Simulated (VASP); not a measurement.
# Si3Ge2: single point with PBE

The system is Si3Ge2.

```xyz
10
Lattice="-1.9773 9.8323 2.7730 1.9773 -9.8323 2.7730 1.9773 9.8323 -2.7730" Properties=species:S:1:pos:R:3 pbc="T T T"
Si    0.0000    4.9162    3.4873
Si    0.0000    3.0234    2.0517
Si    0.0000    6.8089    2.0517
Si    1.9773    4.9162   -0.7143
Si    1.9773    6.8089    0.7213
Si    1.9773    3.0234    0.7213
Ge    1.9773    8.7912   -0.6618
Ge    1.9773   -1.0411    0.6618
Ge    0.0000   10.8735    2.1112
Ge    0.0000    1.0411    3.4348
```

```json
{"Program": "VASP 6.6.1", "Task": "single point", "Functional": "PBE", "Potentials or basis": "VASP PAW PBE potentials, release 64 (Si, Ge_d)", "Cutoff": "620 eV", "k mesh": "5 × 5 × 5", "Occupations": "gaussian, width 0.2 eV", "Spin": "no spin polarisation"}
```

| Property | Result |
| --- | --- |
| Pressure | 0.3 GPa |
| Largest force | 0.061 eV/Å |
| Band gap on the k mesh | 0.43 eV (least direct gap 0.50 eV) |

Forces in eV/Å, atoms in the order of the input:
```
Si   0.000  0.000 -0.050
Si   0.000  0.040  0.046
Si   0.000 -0.040  0.046
Si   0.000  0.000  0.050
Si   0.000 -0.040 -0.046
Si   0.000  0.040 -0.046
Ge   0.000 -0.023  0.025
Ge   0.000 -0.023 -0.025
Ge   0.000  0.023  0.025
Ge   0.000  0.023 -0.025
```

Stress tensor (GPa, compression positive):
```
0.15 0.00 0.00
0.00 0.39 0.00
0.00 0.00 0.40
```

Levels at points of the mesh, in eV from the valence-band top:
| k point | band 37 | band 38 | band 39 | band 40 | band 41 | band 42 | band 43 | band 44 |
| --- | --- | --- | --- | --- | --- | --- | --- | --- |
| (0.00, 0.00, 0.00) | -1.05 | -0.08 | -0.04 | 0.00 | 0.57 | 1.17 | 1.53 | 2.15 |

Run time: 6.5 min on 8 MPI ranks on Intel(R) Xeon(R) Platinum 8259CL CPU @ 2.50GHz (Skylake/Cascade Lake), on a shared host, peak memory 1.4 GiB a rank.

A k mesh can miss the band edges.
